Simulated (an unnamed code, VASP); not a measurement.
**TaN: VASP beside the unnamed code**

File INCAR:

```
PREC = Accurate
ENCUT = 600
EDIFF = 1E-7
ISMEAR = 0
SIGMA = 0.1
LREAL = F
LASPH = T
NELM = 80
ALGO = Normal
ISIF = 3
LWAVE = F
LCHARG = F
GGA = CA
IBRION = 2
NSW = 100
EDIFFG = -0.005
```

File KPOINTS:

```
regular mesh
0
Gamma
  18 18 8
```

The input POSCAR:

```
TaN
1.0
    2.8727670490      0.0000000000      0.0000000000
   -1.4363835245      2.4878892436      0.0000000000
    0.0000000000      0.0000000000      5.8136402979
Ta N
2 2
Direct
    0.0000000000      0.0000000000      0.0000000000
    0.0000000000      0.0000000000      0.5000000000
    0.3333333333      0.6666666667      0.2500000000
    0.6666666667      0.3333333333      0.7500000000
```

Input for the unnamed code:

```yaml
crystal:
  lattice:
    - [2.872767049, 0.0, 0.0]
    - [-1.4363835245, 2.4878892436, 0.0]
    - [0.0, 0.0, 5.8136402979]
  atoms:
    - { symbol: Ta, position: [0.0, 0.0, 0.0] }
    - { symbol: Ta, position: [0.0, 0.0, 0.5] }
    - { symbol: "N", position: [0.3333333333, 0.6666666667, 0.25] }
    - { symbol: "N", position: [0.6666666667, 0.3333333333, 0.75] }
basis:
  ecutwfc: 420
kpoints:
  mp_grid: { grid: [18, 18, 8] }
hamiltonian:
  xc: lda
scf:
  occupations: { method: gaussian, width: 0.1 }
output:
  forces: true
  stress: true
  eigenvalues: true
  write_density: true
  write_potential: true
  elf: true
  volumetric_format: npy
relax:
  adjacent_minimum: "off"
  f_tol: 0.005
  max_steps: 80
  cell: { stress_tol: 0.05 }
```

Alike in both runs: task relaxation of cell and atoms; functional LDA; k mesh 18 × 18 × 8; occupations gaussian, width 0.1 eV; no spin polarisation.

|  | VASP | unnamed code |
| --- | --- | --- |
| version | VASP 6.6.1 | unnamed code |
| potentials or method | VASP PAW LDA potentials, release 64 (Ta_pv, N) | scalar-relativistic, plane waves, PAW |
| plane-wave cutoff (eV) | 600 | 420 |
| valence electrons in the cell | 32 | 36 |

```csv
,VASP,unnamed code,unnamed code less VASP
"gap on the k mesh at the Fermi level, each at its own relaxed structure (eV)",none,none,-
relaxed volume (Å³/atom),10.45,10.39,-0.054
relaxed length of the cell vector where the two differ most in proportion (Å),2.877,2.872,-0.0051
```

LDA's correlation is that of Perdew and Zunger in VASP and of Perdew and Wang (1992) in the unnamed code. A gap of «none» marks a metal or a gap that the smearing closes. VASP's potentials hold 32 valence electrons a cell and the unnamed code's 36, so a difference there can come from the potentials and not from the codes.

Neither program's run includes spin-orbit coupling.

Run times:

|  | VASP | unnamed code |
| --- | --- | --- |
| wall time | not given | 77 s |
| run on | 1 core | 1 thread |
| processor | AMD EPYC 7R43 (Zen 3) | Intel Xeon at 2.5 GHz (Skylake/Cascade Lake) |
| launch command | `mpirun -np 1 vasp_std > vasp.out` | `dft run input.yaml --threads 1 --pin off --max-ram 3072MiB --backend cpu --events-out ev --progress --plain --runs-dir out` |

Each time is that of a single run on a shared host, so it is rough. The unnamed code's time covers its whole relaxation, of 4 steps. The unnamed code was a development build. These times show the scale of the cost.
